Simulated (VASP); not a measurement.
Input of a VASP 6.6.1 run:

The input INCAR:

```
SYSTEM = Zn
PREC     = Accurate       ! precision mode
ENCUT    = 520            ! plane-wave cutoff, eV
EDIFF    = 1E-6           ! SCF threshold, eV
ISMEAR   = -1             ! smearing method
SIGMA    = 0.08           ! smearing width, eV
LREAL    = .FALSE.        ! projectors in reciprocal space
LASPH    = .TRUE.         ! aspherical terms in the spheres
NELM     = 80             ! most SCF steps
ALGO     = Normal         ! electronic algorithm
ISIF     = 2              ! what is computed and relaxed
LWAVE    = .FALSE.        ! write WAVECAR
LCHARG   = .TRUE.         ! write CHGCAR
GGA      = PE             ! functional
LELF     = .TRUE.         ! ELF
LVHAR    = .TRUE.       
NBANDS   = 25             ! bands
```

The input KPOINTS:

```
Automatic mesh
0
G
  9 9 12
  0 0 0
```

File POSCAR:

```
Zn
1.0
    4.1717017324      0.0000000000      0.0000000000
   -2.0858508662      3.6127996773      0.0000000000
    0.0000000000      0.0000000000      2.5305722345
Zn
3
Direct
    0.0000000000      0.0000000000      0.0000000000
    0.3333333333      0.6666666667      0.5000000000
    0.6666666667      0.3333333333      0.5000000000
```

Potentials or basis: VASP PAW PBE potentials, release 64 (Zn).

Launch:

```sh
$ cat potpaw_PBE.64/Zn/POTCAR > POTCAR
$ mpirun -np 1 vasp_std > vasp.out
```

Question: What does it give for the pressure?

Answer: 22.6 GPa.

Question: What does it give for the band gap on the k mesh?

Answer: Zero (bands 18 and 19 overlap by 5.56 eV).

Caveat: the cell stands under pressure.

The PBE single point behind this (3 atoms in its input) took 78 s (wall time) on one MPI rank of Intel Xeon 8259CL. The host was shared, so the time is rough.
